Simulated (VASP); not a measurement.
# Zn2Ga in VASP: single point with PBEsol

Aim: the single point of Zn2Ga with PBEsol.

All numbers are computed with VASP 6.6.1; they aren't measurements. Logs are shortened: lines on timing, memory, paths and dates and some standing lists are left out, and cuts for length are marked.

## (1) The cell of the first run

The cell holds a slab with vacuum, 3 atoms: a = 2.590 Å, b = 2.590 Å, c = 20.918 Å, α = 90.00°, β = 90.00°, γ = 120.00°.

## (2) Single point, PBEsol

Input file INCAR:

```
SYSTEM = Zn2Ga
  PREC = Accurate
  ENCUT = 400
  EDIFF = 1E-6
  ISMEAR = -1
  SIGMA = 0.1
  LREAL = .False.
  LASPH = .True.
  NELM = 120
  ALGO = Normal
  ISIF = 2
  LWAVE = .False.
  LCHARG = .False.
  LDIPOL = .True.
  IDIPOL = 3
  DIPOL = 0.5 0.5 0.500
  GGA = PS
  NBANDS = 26
  GGA_COMPAT = .False.
  NELMDL = -8
```

Input file KPOINTS:

```
Automatic mesh
0
Gamma
  16 16 1
  0 0 0
```

Input file POSCAR:

```
Zn2Ga
1.0
    2.5896975848      0.0000000000      0.0000000000
   -1.2948487924      2.2427438966      0.0000000000
    0.0000000000      0.0000000000     20.9176000000
Zn Ga
2 1
Direct
    0.0000000000      0.0000000000      0.3863117081
    0.0000000000      0.0000000000      0.6136882944
    0.3333333333      0.6666666667      0.4999999975
```

Potentials or basis: VASP PAW PBE potentials, release 64 (Zn, Ga_d).

Command:

```bash
$ cat potpaw_PBE.64/Zn/POTCAR potpaw_PBE.64/Ga_d/POTCAR > POTCAR
$ mpirun -np 1 vasp_std > vasp.out
```

OUTCAR:

```text
SYSTEM = Zn2Ga
   PREC = Accurate
   ENCUT = 400
   EDIFF = 1E-6
   ISMEAR = -1
   LREAL = .False.
   LASPH = .True.
   NELM = 120
   ISIF = 2
   GGA = PS
   NELMDL = -8

 ion  position               nearest neighbor table
   1  0.000  0.000  0.386-   3 2.81   3 2.81   3 2.81
   2  0.000  0.000  0.614-   3 2.81   3 2.81   3 2.81
   3  0.333  0.667  0.500-   1 2.81   1 2.81   1 2.81   2 2.81   2 2.81   2 2.81

  LATTYP: Found a hexagonal cell.
 ALAT       =     2.5896975848
 C/A-ratio  =     8.0772365556

  Lattice vectors:

 A1 = (   2.5896975848,   0.0000000000,   0.0000000000)
 A2 = (  -1.2948487924,   2.2427438966,   0.0000000000)
 A3 = (   0.0000000000,   0.0000000000,  20.9176000000)

Analysis of symmetry for initial positions (statically):
=====================================================================
 Subroutine PRICEL returns:
 Original cell was already a primitive cell.

 Routine SETGRP: Setting up the symmetry group for a
 hexagonal supercell.

 Subroutine GETGRP returns: Found 12 space group operations
 (whereof 12 operations were pure point group operations)
 out of a pool of 24 trial point group operations.

The static configuration has the point symmetry D_3h.

Analysis of symmetry for dynamics (positions and initial velocities):
=====================================================================
 Subroutine PRICEL returns:
 Original cell was already a primitive cell.

 Routine SETGRP: Setting up the symmetry group for a
 hexagonal supercell.

 Subroutine GETGRP returns: Found 12 space group operations
 (whereof 12 operations were pure point group operations)
 out of a pool of 24 trial point group operations.

The dynamic configuration has the point symmetry D_3h.

 Subroutine INISYM returns: Found 12 space group operations
 (whereof 12 operations are pure point group operations),
 and found     1 'primitive' translations

----------------------------------------------------------------------------------------

                                     Primitive cell

  volume of cell :     121.4900

  direct lattice vectors                    reciprocal lattice vectors
     2.589697585  0.000000000  0.000000000     0.386145473  0.222941193  0.000000000
    -1.294848792  2.242743897  0.000000000     0.000000000  0.445882386  0.000000000
     0.000000000  0.000000000 20.917600000     0.000000000  0.000000000  0.047806632

  length of vectors
     2.589697585  2.589697585 20.917600000     0.445882386  0.445882386  0.047806632

  position of ions in fractional coordinates (direct lattice)
[... 87 lines left out ...]
   ISIF   =      2    stress and relaxation
   ISYM   =      2    0-nonsym 1-usesym 2-fastsym
   POTIM  = 0.5000    time-step for ionic-motion
   TEBEG  =    0.0;   TEEND  =   0.0 temperature during run
   PSTRESS=    0.0 pullay stress
   NELECT =      37.0000    total number of electrons
   NUPDOWN=      -1.0000    fix difference up-down
   EMIN   =  10.00;   EMAX   =-10.00  energy-range for DOS
   EFERMI =   0.00;   METHOD = LEGACY
   ISMEAR =    -1;   SIGMA  =   0.10  broadening in eV -4-tet -1-fermi 0-gaus
   EFERMI_NEDOS =   21; number of points for ismear=-14 and -15
   IALGO  =     38    algorithm
   IMIX   =      4    mixing-type and parameters
     AMIX     =   0.40;   BMIX     =  1.00
     AMIX_MAG =   1.60;   BMIX_MAG =  1.00
  volume/ion in A,a.u.               =      40.50       273.29
  Fermi-wavevector in a.u.,A,eV,Ry     =   1.101443  2.081425 16.506259  1.213176
  Thomas-Fermi vector in A             =   2.237870
   LORBIT       =      0    0 simple, 1 ext, 2 COOP (PROOUT), +10 PAW based schemes
   GGA     = PS    functional components
   LHFCALC =     F    Hartree Fock is set to
   AEXX    =    0.0000 exact exchange contribution
   IVDW    =     0    specifies the selected vdW correction
   LEPSILON=     F    determine dielectric tensor
   LRPA    =     F    only Hartree local field effects (RPA)
 non-spin polarized calculation
  energy-cutoff  :      400.00
  volume of cell :      121.49
 maximum number of plane-waves:      2223
 NGX is ok and might be reduce to    18
   NGX =  9   NGY =  9   NGZ = 69

 number of electron      37.0000001 magnetization

 dipolmoment           0.000000      0.000000      0.000000 electrons x Angstroem

 Free energy of the ion-electron system (eV)
  ---------------------------------------------------
  ext. energy  EPLUGINS =         0.00000000
  ---------------------------------------------------
  free energy    TOTEN  =        -5.85232286 eV

  energy without entropy =       -5.82421684  energy(sigma->0) =       -5.83826985

 E-fermi :  -0.8033     XC(G=0):  -5.0401

 val. band max:       -0.8206708104   @ k =   0.3125   0.1875   0.0000
 cond. band min:      -0.7822677943   @ k =   0.4375   0.0625   0.0000
 fundamental gap:      0.0384030161
 Fermi energy:        -0.8033469329

 k-point     1 :       0.0000    0.0000    0.0000
  band No.  band energies     occupation
      1     -16.5528      2.00000
      2     -16.3072      2.00000
      3     -16.3072      2.00000
      4     -15.9646      2.00000
      5     -15.9646      2.00000
      6     -13.2189      2.00000
[... 685 lines left out ...]
     25       6.8112      0.00000
     26       7.0312      0.00000

 [... further k-points ...]

------------------------ aborting loop because EDIFF is reached ----------------------------------------

 vacuum level on the upper side and lower side of the slab       (xc-potential included)        -0.272        -0.272

  FORCE on cell =-STRESS in cart. coord.  units (eV):
  Direction    XX          YY          ZZ          XY          YZ          ZX
  --------------------------------------------------------------------------------------
  -------------------------------------------------------------------------------------
  Total        1.7118546      1.7118546      1.7686933      0.0000000     -0.0000000      0.0000000
  in kB       22.5754735     22.5754736     23.3250464      0.0000000     -0.0000000      0.0000000
  external PRESSURE =      22.8253312 kB  Pullay stress =       0.0000000 kB

 VOLUME and BASIS-vectors are now :
 -----------------------------------------------------------------------------
  energy-cutoff  :      400.00
  volume of cell :      121.49
      direct lattice vectors                 reciprocal lattice vectors
     2.589697585  0.000000000  0.000000000     0.386145473  0.222941193  0.000000000
    -1.294848792  2.242743897  0.000000000     0.000000000  0.445882386  0.000000000
     0.000000000  0.000000000 20.917600000     0.000000000  0.000000000  0.047806632

 POSITION                                       TOTAL-FORCE (eV/Angst)
 -----------------------------------------------------------------------------------
      0.00000      0.00000      8.08071         0.000000     -0.000000     -0.404569
      0.00000      0.00000     12.83689         0.000000      0.000000      0.404569
     -0.00000      1.49516     10.45880        -0.000000      0.000000      0.000000
 -----------------------------------------------------------------------------------
    total drift:                                0.000000     -0.000000      0.000014

  FREE ENERGIE OF THE ION-ELECTRON SYSTEM (eV)
  ---------------------------------------------------
  free  energy   TOTEN  =        -5.8523228591 eV

  energy  without entropy=       -5.8242168428  energy(sigma->0) =       -5.83826985

 vacuum level on the upper side and lower side of the slab         3.114         3.114
```

OSZICAR:

```text
N       E                     dE             d eps       ncg     rms          rms(c)
DAV:   1     0.216512534060E+03    0.21651E+03   -0.16106E+04  1570   0.152E+03
DAV:   2     0.162980447691E+02   -0.20021E+03   -0.19571E+03  1678   0.370E+02
DAV:   3    -0.604405165886E+01   -0.22342E+02   -0.22254E+02  1858   0.126E+02
[... 14 lines left out ...]
DAV:  18    -0.585230801297E+01   -0.57131E-04   -0.52378E-06  1204   0.806E-03    0.992E-04
DAV:  19    -0.585231819343E+01   -0.10180E-04   -0.76329E-07  1182   0.542E-03    0.598E-04
DAV:  20    -0.585232060384E+01   -0.24104E-05   -0.24921E-07  1184   0.240E-03    0.158E-04
DAV:  21    -0.585232216841E+01   -0.15646E-05   -0.56633E-08  1178   0.935E-04    0.145E-04
DAV:  22    -0.585232285911E+01   -0.69069E-06   -0.33745E-08  1190   0.888E-04
   1 F= -.58523229E+01 E0= -.58382699E+01  d E =-.281060E-01
```

stdout:

```text
POSCAR found type information on POSCAR ZnGa
 POSCAR found :  2 types and       3 ions
 scaLAPACK will be used
 -----------------------------------------------------------------------------
|                                                                             |
|                                                                             |
|     You enforced a specific xc type in the INCAR file but a different       |
|     I HOPE YOU KNOW WHAT YOU ARE DOING!                                     |
|                                                                             |
 -----------------------------------------------------------------------------

 LDA part: xc-table for (Slater+PW92), standard interpolation
 POSCAR, INCAR and KPOINTS ok, starting setup
 FFT: planning ... GRIDC
 FFT: planning ... GRID_SOFT
 FFT: planning ... GRID
 WAVECAR not read
 entering main loop
```

Wall time 73 s (1 thread of Intel Xeon 8481C, shared host); peak memory 0.23 GiB.

Results:

```yaml
Free_energy: -5.8523 eV
Largest_force: 0.405 eV/Å
Band_gap_on_the_k_mesh: zero (an odd number of electrons rules out a gap without spin polarisation)
```

Forces on the atoms (eV/Å):
```
Zn   0.000  0.000 -0.405
Zn   0.000  0.000  0.405
Ga   0.000  0.000  0.000
```

Caveat: the PAW data sets were made with another functional, which shifts forces and pressure a little.

The gap in the log of VASP goes by the Fermi energy; the results here count the filled bands.